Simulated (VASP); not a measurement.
# Rh (Im-3m) in VASP: notebook

Runs on Rh. Level: PBE. Tasks: electric field gradients.

Everything below comes from runs of VASP 6.6.1. Logs are shortened: lines on timing, memory, paths and dates and some standing lists are left out, and cuts for length are marked.

## Step 1: The cell of the first run

It takes space group Im-3m (No. 229, cubic). The conventional cell has a = 3.018 Å, b = 3.018 Å, c = 3.018 Å, α = 90.00°, β = 90.00°, γ = 90.00°. Rh (site symmetry m-3m) has 14 Rh at 2.61 to 3.02 Å within 3.4 Å.

## Step 2: Electric field gradients, PBE (volume scaled by 0.95)

INCAR

```
  ALGO = Normal
  EDIFF = 1E-8
  ENCUT = 520
  GGA = PE
  ISIF = 2
  ISMEAR = -1
  LASPH = T
  LCHARG = F
  LEFG = T
  LREAL = F
  LWAVE = F
  NBANDS = 14
  NELM = 80
  PREC = Accurate
  SIGMA = 0.05
```

KPOINTS

```
k-points
0
Gamma
  16 16 16
```

POSCAR

```
Rh
1.0
   -1.5092017770      1.5092017770      1.5092017770
    1.5092017770     -1.5092017770      1.5092017770
    1.5092017770      1.5092017770     -1.5092017770
Rh
1
Direct
    0.0000000000      0.0000000000      0.0000000000
```

Potentials or basis: VASP PAW PBE potentials, release 64 (Rh_pv).

Started as:

```
$ cat potpaw_PBE.64/Rh_pv/POTCAR > POTCAR
$ mpirun -np 1 vasp_std > vasp.out
```

OUTCAR:

```text
EDIFF = 1E-8
   ENCUT = 520
   GGA = PE
   ISIF = 2
   ISMEAR = -1
   LASPH = T
   LREAL = F
   NELM = 80
   PREC = Accurate

 ion  position               nearest neighbor table
   1  0.000  0.000  0.000-

  LATTYP: Found a body centered cubic cell.
 ALAT       =     3.0184035540

  Lattice vectors:

 A1 = (  -1.5092017770,   1.5092017770,   1.5092017770)
 A2 = (   1.5092017770,  -1.5092017770,   1.5092017770)
 A3 = (   1.5092017770,   1.5092017770,  -1.5092017770)

Analysis of symmetry for initial positions (statically):
=====================================================================
 Subroutine PRICEL returns:
 Original cell was already a primitive cell.

 Routine SETGRP: Setting up the symmetry group for a
 body centered cubic supercell.

 Subroutine GETGRP returns: Found 48 space group operations
 (whereof 48 operations were pure point group operations)
 out of a pool of 48 trial point group operations.

The static configuration has the point symmetry O_h .

Analysis of symmetry for dynamics (positions and initial velocities):
=====================================================================
 Subroutine PRICEL returns:
 Original cell was already a primitive cell.

 Routine SETGRP: Setting up the symmetry group for a
 body centered cubic supercell.

 Subroutine GETGRP returns: Found 48 space group operations
 (whereof 48 operations were pure point group operations)
 out of a pool of 48 trial point group operations.

The dynamic configuration has the point symmetry O_h .

 Subroutine INISYM returns: Found 48 space group operations
 (whereof 48 operations are pure point group operations),
 and found     1 'primitive' translations

----------------------------------------------------------------------------------------

                                     Primitive cell

  volume of cell :      13.7500

  direct lattice vectors                    reciprocal lattice vectors
    -1.509201777  1.509201777  1.509201777     0.000000000  0.331300962  0.331300962
     1.509201777 -1.509201777  1.509201777     0.331300962  0.000000000  0.331300962
     1.509201777  1.509201777 -1.509201777     0.331300962  0.331300962  0.000000000

  length of vectors
     2.614014157  2.614014157  2.614014157     0.468530313  0.468530313  0.468530313

  position of ions in fractional coordinates (direct lattice)
     0.000000000  0.000000000  0.000000000

  ion indices of the primitive-cell ions
   primitive index   ion index
                 1           1

----------------------------------------------------------------------------------------

 KPOINTS: k-points

Automatic generation of k-mesh.
 Grid dimensions read from file:
 generate k-points for:   16   16   16

 Generating k-lattice:

  Cartesian coordinates                     Fractional coordinates (reciprocal lattice)
     0.000000000  0.020706310  0.020706310     0.062500000  0.000000000  0.000000000
     0.020706310  0.000000000  0.020706310     0.000000000  0.062500000  0.000000000
     0.020706310  0.020706310  0.000000000     0.000000000  0.000000000  0.062500000

  Length of vectors
     0.029283145  0.029283145  0.029283145

  Shift w.r.t. Gamma in fractional coordinates (k-lattice)
     0.000000000  0.000000000  0.000000000

 Subroutine IBZKPT returns following result:
 ===========================================

 Found    145 irreducible k-points:

 Following reciprocal coordinates:
            Coordinates               Weight
  0.000000  0.000000  0.000000      1.000000
  0.062500  0.000000  0.000000     12.000000
  0.125000  0.000000  0.000000     12.000000
  0.187500  0.000000  0.000000     12.000000
  0.250000  0.000000  0.000000     12.000000
  0.312500  0.000000  0.000000     12.000000
[... 16 lines left out ...]
  0.187500  0.187500  0.000000     24.000000
  0.250000  0.187500  0.000000     48.000000
 [... further k-points ...]
   k-points           NKPTS =    145   k-points in BZ     NKDIM =    145   number of bands    NBANDS=     14
   number of dos      NEDOS =    301   number of ions     NIONS =      1
   total plane-waves  NPLWV =   8000
   dimension x,y,z NGX =    20 NGY =   20 NGZ =   20
   dimension x,y,z NGXF=    40 NGYF=   40 NGZF=   40
   ions per type =               1
   NGX,Y,Z   is equivalent  to a cutoff of  12.72, 12.72, 12.72 a.u.
   NGXF,Y,Z  is equivalent  to a cutoff of  25.44, 25.44, 25.44 a.u.
 SYSTEM =  unknown system
   PREC   = accura    normal or accurate (medium, high low for compatibility)
   ISTART =      0    job   : 0-new  1-cont  2-samecut
   ICHARG =      2    charge: 1-file 2-atom 10-const
   ISPIN  =      1    spin polarized calculation?
   LNONCOLLINEAR =      F non collinear calculations
   LSORBIT =      F    spin-orbit coupling
   LASPH  =      T    aspherical Exc in radial PAW
   ENCUT  =  520.0 eV  38.22 Ry    6.18 a.u.   4.86  4.86  4.86*2*pi/ulx,y,z
   NELM   =     80;   NELMIN=  2; NELMDL= -5     # of ELM steps
   EDIFF  = 0.1E-07   stopping-criterion for ELM
   LREAL  =      F    real-space projection
   EDIFFG = 0.1E-06   stopping-criterion for IOM
   NSW    =      0    number of steps for IOM
   IBRION =     -1    ionic relax: 0-MD 1-quasi-New 2-CG
   NFREE  =      0    steps in history (QN), initial steepest desc. (CG)
   ISIF   =      2    stress and relaxation
   ISYM   =      2    0-nonsym 1-usesym 2-fastsym
   POTIM  = 0.5000    time-step for ionic-motion
   TEBEG  =    0.0;   TEEND  =   0.0 temperature during run
   PSTRESS=    0.0 pullay stress
   NELECT =      15.0000    total number of electrons
   NUPDOWN=      -1.0000    fix difference up-down
   EMIN   =  10.00;   EMAX   =-10.00  energy-range for DOS
   EFERMI =   0.00;   METHOD = LEGACY
   ISMEAR =    -1;   SIGMA  =   0.05  broadening in eV -4-tet -1-fermi 0-gaus
   EFERMI_NEDOS =   21; number of points for ismear=-14 and -15
   IALGO  =     38    algorithm
   IMIX   =      4    mixing-type and parameters
     AMIX     =   0.40;   BMIX     =  1.00
     AMIX_MAG =   1.60;   BMIX_MAG =  1.00
  volume/ion in A,a.u.               =      13.75        92.79
  Fermi-wavevector in a.u.,A,eV,Ry     =   1.685277  3.184712 38.642701  2.840158
  Thomas-Fermi vector in A             =   2.768149
   LORBIT       =      0    0 simple, 1 ext, 2 COOP (PROOUT), +10 PAW based schemes
   GGA     = PE    functional components
   LHFCALC =     F    Hartree Fock is set to
   AEXX    =    0.0000 exact exchange contribution
   IVDW    =     0    specifies the selected vdW correction
   LEPSILON=     F    determine dielectric tensor
   LRPA    =     F    only Hartree local field effects (RPA)
 non-spin polarized calculation
  energy-cutoff  :      520.00
  volume of cell :       13.75
 maximum number of plane-waves:       380
   NGX =  9   NGY =  9   NGZ =  9

 number of electron      14.9999993 magnetization

 Free energy of the ion-electron system (eV)
  ---------------------------------------------------
  ext. energy  EPLUGINS =         0.00000000
  ---------------------------------------------------
  free energy    TOTEN  =        -6.88344551 eV

  energy without entropy =       -6.86136886  energy(sigma->0) =       -6.87240718

 E-fermi :  11.7120     XC(G=0): -14.0120

 val. band max:       11.7114002124   @ k =   0.2500   0.2500   0.0625
 cond. band min:      11.7209494028   @ k =   0.3750   0.1250   0.0625
 fundamental gap:      0.0095491903
 Fermi energy:        11.7120054417

 k-point     1 :       0.0000    0.0000    0.0000
  band No.  band energies     occupation
      1     -34.3173      2.00000
      2     -34.3173      2.00000
      3     -34.3173      2.00000
      4       3.9523      2.00000
      5       8.7554      2.00000
      6       8.7554      2.00000
      7       8.7554      2.00000
      8      11.2571      1.99978
      9      11.2571      1.99978
     10      30.2384      0.00000
     11      30.2384      0.00000
     12      30.2384      0.00000
     13      32.7421      0.00000
     14      40.4860      0.00000

 k-point     2 :       0.0625    0.0000    0.0000
  band No.  band energies     occupation
      1     -34.3469      2.00000
      2     -34.3270      2.00000
      3     -34.3173      2.00000
      4       4.1191      2.00000
      5       8.6869      2.00000
      6       8.7541      2.00000
      7       8.8895      2.00000
      8      11.1706      1.99996
      9      11.2618      1.99975
     10      30.3079      0.00000
[... 362 lines left out ...]
 k-point    24 :       0.2500    0.1875    0.0000
  band No.  band energies     occupation
      1     -34.9027      2.00000
      2     -34.5614      2.00000
      3     -34.3802      2.00000
      4       6.7506      2.00000
      5       7.7057      2.00000
      6       8.8237      2.00000
      7      10.8148      2.00000
      8      11.7463      0.67001
      9      14.1226      0.00000
     10      25.0577      0.00000
     11      26.5109      0.00000
     12      30.6294      0.00000
     13      32.7454      0.00000
     14      34.3408      0.00000

 [... further k-points ...]

------------------------ aborting loop because EDIFF is reached ----------------------------------------

  FORCE on cell =-STRESS in cart. coord.  units (eV):
  Direction    XX          YY          ZZ          XY          YZ          ZX
  --------------------------------------------------------------------------------------
  -------------------------------------------------------------------------------------
  Total        1.1773652      1.1773652      1.1773652      0.0000000     -0.0000000      0.0000000
  in kB      137.1891757    137.1891757    137.1891757      0.0000000     -0.0000000      0.0000000
  external PRESSURE =     137.1891757 kB  Pullay stress =       0.0000000 kB

 VOLUME and BASIS-vectors are now :
 -----------------------------------------------------------------------------
  energy-cutoff  :      520.00
  volume of cell :       13.75
      direct lattice vectors                 reciprocal lattice vectors
    -1.509201777  1.509201777  1.509201777     0.000000000  0.331300962  0.331300962
     1.509201777 -1.509201777  1.509201777     0.331300962  0.000000000  0.331300962
     1.509201777  1.509201777 -1.509201777     0.331300962  0.331300962  0.000000000

 POSITION                                       TOTAL-FORCE (eV/Angst)
 -----------------------------------------------------------------------------------
      0.00000      0.00000      0.00000        -0.000000     -0.000000      0.000000
 -----------------------------------------------------------------------------------
    total drift:                                0.000000     -0.000000      0.000000

  FREE ENERGIE OF THE ION-ELECTRON SYSTEM (eV)
  ---------------------------------------------------
  free  energy   TOTEN  =        -6.8834455086 eV

  energy  without entropy=       -6.8613688581  energy(sigma->0) =       -6.87240718

 Electric field gradients (V/A^2)
---------------------------------------------------------------------
 ion       V_xx      V_yy      V_zz      V_xy      V_xz      V_yz
---------------------------------------------------------------------
   1       0.000    -0.000    -0.000     0.001     0.001     0.001
---------------------------------------------------------------------

 Electric field gradients after diagonalization (V/A^2)
 (convention: |V_zz| > |V_xx| > |V_yy|)
----------------------------------------------------------------------
 ion       V_xx      V_yy      V_zz     asymmetry (V_yy - V_xx)/ V_zz
----------------------------------------------------------------------
   1      -0.001    -0.001     0.002       0.000
----------------------------------------------------------------------

           NMR quadrupolar parameters

 Cq : quadrupolar parameter    Cq=e*Q*V_zz/h
 eta: asymmetry parameters     (V_yy - V_xx)/ V_zz
 Q  : nuclear electric quadrupole moment in mb (millibarn)
----------------------------------------------------------------------
 ion       Cq(MHz)       eta       Q (mb)
----------------------------------------------------------------------
   1       0.000       0.000       1.000
----------------------------------------------------------------------
```

It took 44 s on 1 thread of AMD EPYC 7R13, shared host; peak memory 0.11 GiB.

Results:

* Free energy: -6.8834 eV
* Pressure: 13.7 GPa

Caveat: the cell differs from its parent crystal (volume scaled by 0.95); without QUAD_EFG the Cq values of the log hold for a quadrupole moment of 1 mb, not for the nuclei.

## Step 3: Electric field gradients, PBE

This run uses another cell than the first one, of 14.47 Å³/atom, 1.053 times its volume.

INCAR

```
SYSTEM = Rh
PREC = Accurate ; ENCUT = 520
EDIFF = 1E-8 ; ISMEAR = -1
SIGMA = 0.05 ; LREAL = .FALSE.
LASPH = .TRUE. ; NELM = 60
ALGO = Normal ; ISIF = 2
LWAVE = .FALSE. ; LCHARG = .FALSE.
GGA = PE ; LEFG = .TRUE.
NBANDS = 14
```

KPOINTS

```
regular mesh
0
G
  16 16 16
  0 0 0
```

POSCAR

```
Rh
1.0
   -1.5352276118      1.5352276118      1.5352276118
    1.5352276118     -1.5352276118      1.5352276118
    1.5352276118      1.5352276118     -1.5352276118
Rh
1
Direct
    0.0000000000      0.0000000000      0.0000000000
```

Potentials or basis: VASP PAW PBE potentials, release 64 (Rh_pv).

Started as:

```
$ cat potpaw_PBE.64/Rh_pv/POTCAR > POTCAR
$ mpirun -np 1 vasp_std > vasp.out
```

OUTCAR:

```text
SYSTEM = Rh
   PREC = Accurate
   ENCUT = 520
   EDIFF = 1E-8
   ISMEAR = -1
   LREAL = .FALSE.
   LASPH = .TRUE.
   NELM = 60
   ISIF = 2
   GGA = PE

 ion  position               nearest neighbor table
   1  0.000  0.000  0.000-

  LATTYP: Found a body centered cubic cell.
 ALAT       =     3.0704552236

  Lattice vectors:

 A1 = (  -1.5352276118,   1.5352276118,   1.5352276118)
 A2 = (   1.5352276118,  -1.5352276118,   1.5352276118)
 A3 = (   1.5352276118,   1.5352276118,  -1.5352276118)

[... 611 lines left out ...]
    total drift:                                0.000000     -0.000000      0.000000

  FREE ENERGIE OF THE ION-ELECTRON SYSTEM (eV)
  ---------------------------------------------------
  free  energy   TOTEN  =        -6.9133888261 eV

  energy  without entropy=       -6.8899815100  energy(sigma->0) =       -6.90168517

 Electric field gradients (V/A^2)
---------------------------------------------------------------------
 ion       V_xx      V_yy      V_zz      V_xy      V_xz      V_yz
---------------------------------------------------------------------
   1       0.000    -0.000    -0.000    -0.000    -0.000    -0.000
---------------------------------------------------------------------

 Electric field gradients after diagonalization (V/A^2)
 (convention: |V_zz| > |V_xx| > |V_yy|)
----------------------------------------------------------------------
 ion       V_xx      V_yy      V_zz     asymmetry (V_yy - V_xx)/ V_zz
----------------------------------------------------------------------
   1       0.000     0.000    -0.000       0.000
----------------------------------------------------------------------

           NMR quadrupolar parameters

 Cq : quadrupolar parameter    Cq=e*Q*V_zz/h
 eta: asymmetry parameters     (V_yy - V_xx)/ V_zz
 Q  : nuclear electric quadrupole moment in mb (millibarn)
----------------------------------------------------------------------
 ion       Cq(MHz)       eta       Q (mb)
----------------------------------------------------------------------
   1      -0.000       0.000       1.000
----------------------------------------------------------------------
```

OSZICAR:

```text
N       E                     dE             d eps       ncg     rms          rms(c)
DAV:   1     0.120107364168E+03    0.12011E+03   -0.87587E+03  4076   0.114E+03
DAV:   2    -0.576082543756E+01   -0.12587E+03   -0.12049E+03  4486   0.338E+02
DAV:   3    -0.731900426316E+01   -0.15582E+01   -0.15545E+01  4936   0.414E+01
DAV:   4    -0.732527589397E+01   -0.62716E-02   -0.62706E-02  4792   0.268E+00
DAV:   5    -0.732533683712E+01   -0.60943E-04   -0.60940E-04  4916   0.233E-01    0.924E+00
DAV:   6    -0.692794570717E+01    0.39739E+00   -0.74722E-01  4402   0.113E+01    0.351E+00
DAV:   7    -0.691609621255E+01    0.11849E-01   -0.13385E-02  4948   0.128E+00    0.173E+00
DAV:   8    -0.691344455260E+01    0.26517E-02   -0.26372E-03  4246   0.670E-01    0.128E-01
DAV:   9    -0.691338760236E+01    0.56950E-04   -0.52075E-05  4780   0.967E-02    0.115E-02
DAV:  10    -0.691338888409E+01   -0.12817E-05   -0.26292E-06  4690   0.193E-02    0.191E-03
DAV:  11    -0.691338873775E+01    0.14634E-06   -0.71209E-08  4810   0.325E-03    0.418E-04
DAV:  12    -0.691338882017E+01   -0.82419E-07   -0.34073E-09  2984   0.785E-04    0.651E-05
DAV:  13    -0.691338882612E+01   -0.59481E-08   -0.13235E-10  2288   0.137E-04
   1 F= -.69133888E+01 E0= -.69016852E+01  d E =-.234073E-01
```

Run time: 44 s. Hardware: 1 thread of AMD EPYC 7R13, shared host; peak memory 0.11 GiB.

What came out:

```
Free energy : -6.9134 eV
Pressure    : 0.0 GPa
```

Caveat: without QUAD_EFG the Cq values of the log hold for a quadrupole moment of 1 mb, not for the nuclei.
